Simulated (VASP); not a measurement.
# Al7N (Fm-3m) in VASP: notebook

Al7N is run at these levels: PBE; tasks: relaxation of cell and atoms.

Program: VASP 6.6.1. These are calculated values, not measurements. Logs are shortened: lines on timing, memory, paths and dates and some standing lists are left out, and cuts for length are marked.

### Step 1. The cell of the first run

It takes space group Fm-3m (No. 225, cubic). The conventional cell has a = 7.690 Å, b = 7.690 Å, c = 7.690 Å, α = 90.00°, β = 90.00°, γ = 90.00°. Within 3.6 Å of Al (site symmetry mmm) lie 10 Al at 2.72 Å and 2 N at 2.72 Å. Al (site symmetry m-3m) has 12 Al at 2.72 Å within 3.6 Å. N (site symmetry m-3m) has 12 Al at 2.72 Å within 3.6 Å.

### Step 2. Relaxation of cell and atoms, PBE

The input, INCAR:

```
SYSTEM = Al7N
PREC = Accurate
ENCUT = 600
EDIFF = 1E-7
ISMEAR = 0
SIGMA = 0.2
LREAL = .False.
LASPH = .True.
NELM = 120
ALGO = Normal
ISIF = 3
LWAVE = .False.
LCHARG = .False.
GGA = PE
IBRION = 2
NSW = 36
EDIFFG = -0.08
GGA_COMPAT = .False.
NELMIN = 4
```

The input, KPOINTS:

```
regular mesh
0
Gamma
  4 4 4
  0 0 0
```

The input, POSCAR:

```
Al7N
1.0
    0.0000000000      3.8450000000      3.8450000000
    3.8450000000      0.0000000000      3.8450000000
    3.8450000000      3.8450000000      0.0000000000
Al N
7 1
Direct
    0.0000000000      0.5000000000      0.5000000000
    0.5000000000      0.0000000000      0.5000000000
    0.5000000000      0.5000000000      0.5000000000
    0.0000000000      0.0000000000      0.5000000000
    0.5000000000      0.0000000000      0.0000000000
    0.5000000000      0.5000000000      0.0000000000
    0.0000000000      0.5000000000      0.0000000000
    0.0000000000      0.0000000000      0.0000000000
```

Potentials or basis: VASP PAW PBE potentials, release 64 (Al, N).

On the command line:

```
$ cat potpaw_PBE.64/Al/POTCAR potpaw_PBE.64/N/POTCAR > POTCAR
$ mpirun -np 1 vasp_std > vasp.out
```

OUTCAR:

```text
SYSTEM = Al7N
   PREC = Accurate
   ENCUT = 600
   EDIFF = 1E-7
   ISMEAR = 0
   LREAL = .False.
   LASPH = .True.
   NELM = 120
   ISIF = 3
   GGA = PE
   IBRION = 2
   NSW = 36
   EDIFFG = -0.08
   NELMIN = 4

 ion  position               nearest neighbor table
   1  0.000  0.500  0.500-   3 2.72   4 2.72   7 2.72   6 2.72   7 2.72   2 2.72   4 2.72   2 2.72
                             3 2.72   6 2.72
   2  0.500  0.000  0.500-   3 2.72   4 2.72   5 2.72   5 2.72   6 2.72   1 2.72   3 2.72   6 2.72
                             1 2.72   4 2.72
   3  0.500  0.500  0.500-   1 2.72   2 2.72   6 2.72   5 2.72   6 2.72   7 2.72   2 2.72   4 2.72
                             5 2.72   1 2.72   4 2.72   7 2.72
   4  0.000  0.000  0.500-   1 2.72   2 2.72   5 2.72   7 2.72   1 2.72   3 2.72   7 2.72   2 2.72
                             3 2.72   5 2.72
   5  0.500  0.000  0.000-   2 2.72   6 2.72   2 2.72   3 2.72   4 2.72   3 2.72   6 2.72   7 2.72
                             4 2.72   7 2.72
   6  0.500  0.500  0.000-   3 2.72   5 2.72   7 2.72   1 2.72   2 2.72   3 2.72   2 2.72   5 2.72
                             1 2.72   7 2.72
   7  0.000  0.500  0.000-   1 2.72   6 2.72   1 2.72   3 2.72   4 2.72   4 2.72   5 2.72   3 2.72
                             5 2.72   6 2.72
   8  0.000  0.000  0.000-

  LATTYP: Found a face centered cubic cell.
 ALAT       =     7.6900000000

  Lattice vectors:

 A1 = (   0.0000000000,   3.8450000000,   3.8450000000)
 A2 = (   3.8450000000,   0.0000000000,   3.8450000000)
 A3 = (   3.8450000000,   3.8450000000,   0.0000000000)

Analysis of symmetry for initial positions (statically):
=====================================================================
 Subroutine PRICEL returns:
 Original cell was already a primitive cell.

 Routine SETGRP: Setting up the symmetry group for a
 face centered cubic supercell.

 Subroutine GETGRP returns: Found 48 space group operations
 (whereof 48 operations were pure point group operations)
 out of a pool of 48 trial point group operations.

The static configuration has the point symmetry O_h .

Analysis of symmetry for dynamics (positions and initial velocities):
=====================================================================
 Subroutine PRICEL returns:
 Original cell was already a primitive cell.

 Routine SETGRP: Setting up the symmetry group for a
 face centered cubic supercell.

 Subroutine GETGRP returns: Found 48 space group operations
 (whereof 48 operations were pure point group operations)
 out of a pool of 48 trial point group operations.

The dynamic configuration has the point symmetry O_h .

 Subroutine INISYM returns: Found 48 space group operations
 (whereof 48 operations are pure point group operations),
 and found     1 'primitive' translations

----------------------------------------------------------------------------------------

                                     Primitive cell

  volume of cell :     113.6892

  direct lattice vectors                    reciprocal lattice vectors
     0.000000000  3.845000000  3.845000000    -0.130039012  0.130039012  0.130039012
     3.845000000  0.000000000  3.845000000     0.130039012 -0.130039012  0.130039012
     3.845000000  3.845000000  0.000000000     0.130039012  0.130039012 -0.130039012

  length of vectors
     5.437651147  5.437651147  5.437651147     0.225234175  0.225234175  0.225234175

  position of ions in fractional coordinates (direct lattice)
     0.000000000  0.500000000  0.500000000
     0.500000000  0.000000000  0.500000000
     0.500000000  0.500000000  0.500000000
     0.000000000  0.000000000  0.500000000
     0.500000000  0.000000000  0.000000000
     0.500000000  0.500000000  0.000000000
     0.000000000  0.500000000  0.000000000
     0.000000000  0.000000000  0.000000000

  ion indices of the primitive-cell ions
   primitive index   ion index
                 1           1
                 2           2
                 3           3
                 4           4
                 5           5
                 6           6
                 7           7
                 8           8

----------------------------------------------------------------------------------------

 KPOINTS: regular mesh

Automatic generation of k-mesh.
 Grid dimensions read from file:
 generate k-points for:    4    4    4

 Generating k-lattice:

  Cartesian coordinates                     Fractional coordinates (reciprocal lattice)
    -0.032509753  0.032509753  0.032509753     0.250000000  0.000000000  0.000000000
     0.032509753 -0.032509753  0.032509753     0.000000000  0.250000000  0.000000000
     0.032509753  0.032509753 -0.032509753     0.000000000  0.000000000  0.250000000

  Length of vectors
     0.056308544  0.056308544  0.056308544

  Shift w.r.t. Gamma in fractional coordinates (k-lattice)
     0.000000000  0.000000000  0.000000000

 Subroutine IBZKPT returns following result:
 ===========================================

 Found      8 irreducible k-points:

 Following reciprocal coordinates:
            Coordinates               Weight
  0.000000  0.000000  0.000000      1.000000
  0.250000  0.000000  0.000000      8.000000
  0.500000  0.000000  0.000000      4.000000
  0.250000  0.250000  0.000000      6.000000
  0.500000  0.250000  0.000000     24.000000
 -0.250000  0.250000  0.000000     12.000000
  0.500000  0.500000  0.000000      3.000000
 -0.250000  0.500000  0.250000      6.000000
   k-points           NKPTS =      8   k-points in BZ     NKDIM =      8   number of bands    NBANDS=     18
   number of dos      NEDOS =    301   number of ions     NIONS =      8
   total plane-waves  NPLWV = 110592
   dimension x,y,z NGX =    48 NGY =   48 NGZ =   48
   dimension x,y,z NGXF=    96 NGYF=   96 NGZF=   96
   ions per type =               7   1
   NGX,Y,Z   is equivalent  to a cutoff of  14.68, 14.68, 14.68 a.u.
   NGXF,Y,Z  is equivalent  to a cutoff of  29.35, 29.35, 29.35 a.u.
 SYSTEM =  Al7N
   PREC   = accura    normal or accurate (medium, high low for compatibility)
   ISTART =      0    job   : 0-new  1-cont  2-samecut
   ICHARG =      2    charge: 1-file 2-atom 10-const
   ISPIN  =      1    spin polarized calculation?
   LNONCOLLINEAR =      F non collinear calculations
   LSORBIT =      F    spin-orbit coupling
   LASPH  =      T    aspherical Exc in radial PAW
   ENCUT  =  600.0 eV  44.10 Ry    6.64 a.u.  10.86 10.86 10.86*2*pi/ulx,y,z
   NELM   =    120;   NELMIN=  4; NELMDL= -5     # of ELM steps
   EDIFF  = 0.1E-06   stopping-criterion for ELM
   LREAL  =      F    real-space projection
   EDIFFG = -.8E-01   stopping-criterion for IOM
   NSW    =     36    number of steps for IOM
   IBRION =      2    ionic relax: 0-MD 1-quasi-New 2-CG
   NFREE  =      1    steps in history (QN), initial steepest desc. (CG)
   ISIF   =      3    stress and relaxation
   ISYM   =      2    0-nonsym 1-usesym 2-fastsym
   POTIM  = 0.5000    time-step for ionic-motion
   TEBEG  =    0.0;   TEEND  =   0.0 temperature during run
   PSTRESS=    0.0 pullay stress
   NELECT =      26.0000    total number of electrons
   NUPDOWN=      -1.0000    fix difference up-down
   EMIN   =  10.00;   EMAX   =-10.00  energy-range for DOS
   EFERMI =   0.00;   METHOD = LEGACY
   ISMEAR =     0;   SIGMA  =   0.20  broadening in eV -4-tet -1-fermi 0-gaus
   EFERMI_NEDOS =   21; number of points for ismear=-14 and -15
   IALGO  =     38    algorithm
   IMIX   =      4    mixing-type and parameters
     AMIX     =   0.40;   BMIX     =  1.00
     AMIX_MAG =   1.60;   BMIX_MAG =  1.00
  volume/ion in A,a.u.               =      14.21        95.90
  Fermi-wavevector in a.u.,A,eV,Ry     =   1.001136  1.891872 13.636747  1.002273
  Thomas-Fermi vector in A             =   2.133538
   LORBIT       =      0    0 simple, 1 ext, 2 COOP (PROOUT), +10 PAW based schemes
   GGA     = PE    functional components
   LHFCALC =     F    Hartree Fock is set to
   AEXX    =    0.0000 exact exchange contribution
   IVDW    =     0    specifies the selected vdW correction
   LEPSILON=     F    determine dielectric tensor
   LRPA    =     F    only Hartree local field effects (RPA)
 conjugate gradient relaxation of ions
 non-spin polarized calculation
 Gauss-broadening in eV      SIGMA  =   0.20
  energy-cutoff  :      600.00
  volume of cell :      113.69
 maximum number of plane-waves:      3828
 NGX is ok and might be reduce to    48

--------------------------------------- Ionic step        1  -------------------------------------------

 number of electron      26.0000000 magnetization

 Free energy of the ion-electron system (eV)
  ---------------------------------------------------
  ext. energy  EPLUGINS =         0.00000000
  ---------------------------------------------------
  free energy    TOTEN  =       -31.13755706 eV

  energy without entropy =      -31.05461453  energy(sigma->0) =      -31.09608580

------------------------ aborting loop because EDIFF is reached ----------------------------------------

  FORCE on cell =-STRESS in cart. coord.  units (eV):
  Direction    XX          YY          ZZ          XY          YZ          ZX
  --------------------------------------------------------------------------------------
  -------------------------------------------------------------------------------------
  Total        5.6028461      5.6028461      5.6028461      0.0000000      0.0000000     -0.0000000
  in kB       78.9587473     78.9587473     78.9587473      0.0000000      0.0000000     -0.0000000
  external PRESSURE =      78.9587473 kB  Pullay stress =       0.0000000 kB

 VOLUME and BASIS-vectors are now :
 -----------------------------------------------------------------------------
  energy-cutoff  :      600.00
  volume of cell :      113.69
      direct lattice vectors                 reciprocal lattice vectors
     0.000000000  3.845000000  3.845000000    -0.130039012  0.130039012  0.130039012
     3.845000000  0.000000000  3.845000000     0.130039012 -0.130039012  0.130039012
     3.845000000  3.845000000  0.000000000     0.130039012  0.130039012 -0.130039012
[... 43 lines left out ...]
 POSITION                                       TOTAL-FORCE (eV/Angst)
 -----------------------------------------------------------------------------------
      3.97491      1.98746      1.98746         0.000000      0.000000      0.000000
      5.96237      3.97491      5.96237         0.000000      0.000000     -0.000000
      3.97491      3.97491      3.97491        -0.000000      0.000000     -0.000000
      1.98746      5.96237      3.97491         0.000000      0.000000      0.000000
      3.97491      5.96237      1.98746         0.000000     -0.000000     -0.000000
      5.96237      5.96237      3.97491         0.000000      0.000000      0.000000
      5.96237      3.97491      1.98746        -0.000000      0.000000      0.000000
      3.97491      3.97491     -0.00000         0.000000     -0.000000      0.000000
 -----------------------------------------------------------------------------------
    total drift:                                0.000000      0.000000     -0.000000

  FREE ENERGIE OF THE ION-ELECTRON SYSTEM (eV)
  ---------------------------------------------------
  free  energy   TOTEN  =       -31.3300690102 eV

  energy  without entropy=      -31.2380809864  energy(sigma->0) =      -31.28407500

--------------------------------------- Ionic step        3  -------------------------------------------

 number of electron      26.0000000 magnetization

 Free energy of the ion-electron system (eV)
  ---------------------------------------------------
  ext. energy  EPLUGINS =         0.00000000
  ---------------------------------------------------
  free energy    TOTEN  =       -31.34693252 eV

  energy without entropy =      -31.25780730  energy(sigma->0) =      -31.30236991

 E-fermi :   7.9338     XC(G=0): -10.3181

 val. band max:        7.8430922049   @ k =   0.2500   0.2500   0.0000
 cond. band min:       8.0067854846   @ k =   0.2500   0.0000   0.0000
 fundamental gap:      0.1636932797
 Fermi energy:         7.9337594531

 k-point     1 :       0.0000    0.0000    0.0000
  band No.  band energies     occupation
      1      -5.9455      2.00000
      2      -2.1982      2.00000
      3       2.9397      2.00000
      4       2.9397      2.00000
      5       2.9397      2.00000
      6       2.9903      2.00000
[... 10 lines left out ...]
     17       9.6949      0.00000
     18       9.6949      0.00000
[... 167 lines left out ...]
 POSITION                                       TOTAL-FORCE (eV/Angst)
 -----------------------------------------------------------------------------------
      3.94463      1.97231      1.97231         0.000000     -0.000000     -0.000000
      1.97231      3.94463      1.97231        -0.000000     -0.000000      0.000000
      3.94463      3.94463      3.94463         0.000000      0.000000     -0.000000
      1.97231      1.97231     -0.00000         0.000000     -0.000000     -0.000000
      0.00000      1.97231      1.97231        -0.000000      0.000000      0.000000
      1.97231      1.97231      3.94463         0.000000     -0.000000      0.000000
      1.97231      0.00000      1.97231         0.000000     -0.000000      0.000000
      0.00000      0.00000      0.00000         0.000000     -0.000000      0.000000
 -----------------------------------------------------------------------------------
    total drift:                               -0.000000     -0.000000     -0.000000

  FREE ENERGIE OF THE ION-ELECTRON SYSTEM (eV)
  ---------------------------------------------------
  free  energy   TOTEN  =       -31.3469325188 eV

  energy  without entropy=      -31.2578072980  energy(sigma->0) =      -31.30236991

 reached required accuracy - stopping structural energy minimisation
```

Run time: 1.9 min. Hardware: 1 thread of Intel Xeon (Emerald Rapids), shared host; peak memory 0.32 GiB.

What came out:

- Free energy: -31.3469 eV
- Relaxed volume: 15.34 Å³/atom
- Relaxed cell: a = 5.579 Å, b = 5.579 Å, c = 5.579 Å, α = 60.00°, β = 60.00°, γ = 60.00°
- Space group after relaxing (to 0.1 Å): Fm-3m (No. 225)
- Energy gained by relaxing: 26.2 meV/atom
- Ionic steps: 3
- Pressure after relaxing: 0.0 GPa
- Band gap on the k mesh: zero (bands 13 and 14 overlap by 1.52 eV)

The path:
```tsv
step	energy change (eV)	largest force (eV/Å)	pressure (GPa)	volume (Å³)
1	0.0000	0.0000	7.90	113.69
2	-0.1925	0.0000	-1.87	125.61
3	-0.2094	0.0000	0.02	122.76
```

Final structure:
```xyz
8
Lattice="0.0000 3.9446 3.9446 3.9446 0.0000 3.9446 3.9446 3.9446 0.0000" Properties=species:S:1:pos:R:3 pbc="T T T"
Al    3.9446    1.9723    1.9723
Al    1.9723    3.9446    1.9723
Al    3.9446    3.9446    3.9446
Al    1.9723    1.9723    0.0000
Al    0.0000    1.9723    1.9723
Al    1.9723    1.9723    3.9446
Al    1.9723    0.0000    1.9723
N     0.0000    0.0000    0.0000
```

### Step 3. Relaxation of cell and atoms, PBE

The input, INCAR:

```
PREC = Accurate ; ENCUT = 600
EDIFF = 1E-7 ; ISMEAR = 0
SIGMA = 0.2 ; LREAL = False
LASPH = True ; NELM = 120
ALGO = Normal ; ISIF = 3
LWAVE = False ; LCHARG = False
GGA = PE ; IBRION = 2
NSW = 36 ; EDIFFG = -0.08
GGA_COMPAT = False ; NELMIN = 4
```

The input, KPOINTS:

```
Automatic mesh
0
Gamma
  4 4 4
```

The input, POSCAR:

```
Al7N
1.0
    0.0000000000      3.8446418500      3.8446418500
    3.8446418500      0.0000000000      3.8446418500
    3.8446418500      3.8446418500      0.0000000000
Al N
7 1
Direct
    0.0000000000      0.0000000000      0.0000000000
    0.0000000000      0.5000000000      0.0000000000
    0.5000000000      0.0000000000      0.0000000000
    0.0000000000      0.5000000000      0.5000000000
    0.5000000000      0.0000000000      0.5000000000
    0.0000000000      0.0000000000      0.5000000000
    0.5000000000      0.5000000000      0.0000000000
    0.5000000000      0.5000000000      0.5000000000
```

Potentials or basis: VASP PAW PBE potentials, release 64 (Al, N).

On the command line:

```
$ cat potpaw_PBE.64/Al/POTCAR potpaw_PBE.64/N/POTCAR > POTCAR
$ mpirun -np 1 vasp_std > vasp.out
```

It took 69 s on 1 thread of Intel Xeon (Emerald Rapids), shared host; peak memory 0.33 GiB.

The run converged. Its results:

```
Free energy                           : -31.3469 eV
Relaxed volume                        : 15.34 Å³/atom
Relaxed cell                          : a = 5.579 Å, b = 5.579 Å, c = 5.579 Å, α = 60.00°, β = 60.00°, γ = 60.00°
Space group after relaxing (to 0.1 Å) : Fm-3m (No. 225)
Energy gained by relaxing             : 26.4 meV/atom
Ionic steps                           : 3
Pressure after relaxing               : 0.0 GPa
Band gap on the k mesh                : zero (bands 13 and 14 overlap by 1.52 eV)
```

Step by step:
```
step  energy change (eV)  largest force (eV/Å)  pressure (GPa)  volume (Å³)
   1              0.0000                0.0000            7.93       113.66
   2             -0.1939                0.0000           -1.88       125.62
   3             -0.2109                0.0000            0.02       122.76
```

Final structure:
```
Al N
1.0
     0.00000    3.94462    3.94462
     3.94462    0.00000    3.94462
     3.94462    3.94462    0.00000
Al N
7 1
Direct
  0.00000 0.00000 0.00000
  0.00000 0.50000 0.00000
  0.50000 0.00000 0.00000
  0.00000 0.50000 0.50000
  0.50000 0.00000 0.50000
  0.00000 0.00000 0.50000
  0.50000 0.50000 0.00000
  0.50000 0.50000 0.50000
```

Levels at points of the mesh, in eV from the Fermi level:
```
           k point  band 10  band 11  band 12  band 13  band 14  band 15  band 16  band 17
(0.00, 0.00, 0.00)    -3.45    -3.45    -3.45    -2.77    -1.18    -1.18     1.76     1.76
(0.50, 0.00, 0.00)    -2.34    -1.49    -1.49    -0.26    -0.26     1.47     1.68     1.74
(0.50, 0.50, 0.00)    -2.02    -0.76    -0.76     0.34     0.66     1.24     1.64     1.80
```

(Continued in part 2 of 2.)

The gap in the log of VASP goes by the Fermi energy; the results here count the filled bands.